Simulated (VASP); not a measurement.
Input of a VASP 6.6.1 run:

File INCAR:

```
SYSTEM = SiS2
PREC = Accurate
ENCUT = 500
EDIFF = 1E-6
ISMEAR = 0
SIGMA = 0.1
LREAL = .FALSE.
LASPH = .TRUE.
NELM = 120
ALGO = Normal
ISIF = 2
LWAVE = .FALSE.
LCHARG = .TRUE.
GGA = PE
LELF = .TRUE.
LVHAR = .TRUE.
NBANDS = 44
GGA_COMPAT = .FALSE.
```

KPOINTS

```
regular mesh
0
G
  4 4 4
  0 0 0
```

Contents of POSCAR:

```
SiS2
1.0
   -6.4527595242      4.5057962873      2.9470781488
    6.4527595242     -4.5057962873      2.9470781488
    6.4527595242      4.5057962873     -2.9470781488
Si S
4 8
Direct
    0.8564769912      0.6076345010      0.4759373399
    0.1316971611      0.3805396513      0.5240626601
    0.8564769912      0.8805396513      0.7488424902
    0.1316971611      0.1076345010      0.2511575098
    0.7719846800      0.7286570019      0.2396923769
    0.1602910818      0.1602910818      0.0000000000
    0.4889646250      0.2286570019      0.4566723218
    0.4889646250      0.5322923031      0.7603076231
    0.1132406273      0.3460044408      0.2672361865
    1.0787682543      0.8460044408      0.7327638135
    0.1602910818      0.6602910818      0.5000000000
    0.7719846800      0.0322923031      0.5433276782
```

Potentials or basis: VASP PAW PBE potentials, release 64 (Si, S).

The run is started by

```sh
$ cat potpaw_PBE.64/Si/POTCAR potpaw_PBE.64/S/POTCAR > POTCAR
$ mpirun -np 1 vasp_std > vasp.out
```

Task: Predict the band gap on the k mesh.

Result: 2.59 eV.

Task: Estimate the pressure.

Result: -0.2 GPa.

Forces on the atoms (eV/Å):
```
Si   0.018  0.017 -0.004
Si  -0.018 -0.017 -0.004
Si  -0.018  0.017 -0.004
Si   0.018 -0.017 -0.004
S    0.001  0.032  0.012
S    0.000  0.000 -0.013
S    0.001 -0.032  0.012
S   -0.001 -0.032  0.012
S    0.000  0.030 -0.003
S    0.000 -0.030 -0.003
S    0.000  0.000 -0.013
S   -0.001  0.032  0.012
```

A k mesh can miss the band edges.

Time and hardware: the PBE single point behind this (12 atoms in its input) took 9.3 min of wall time on one MPI rank of virtual AMD Turin. The host was shared with other jobs.
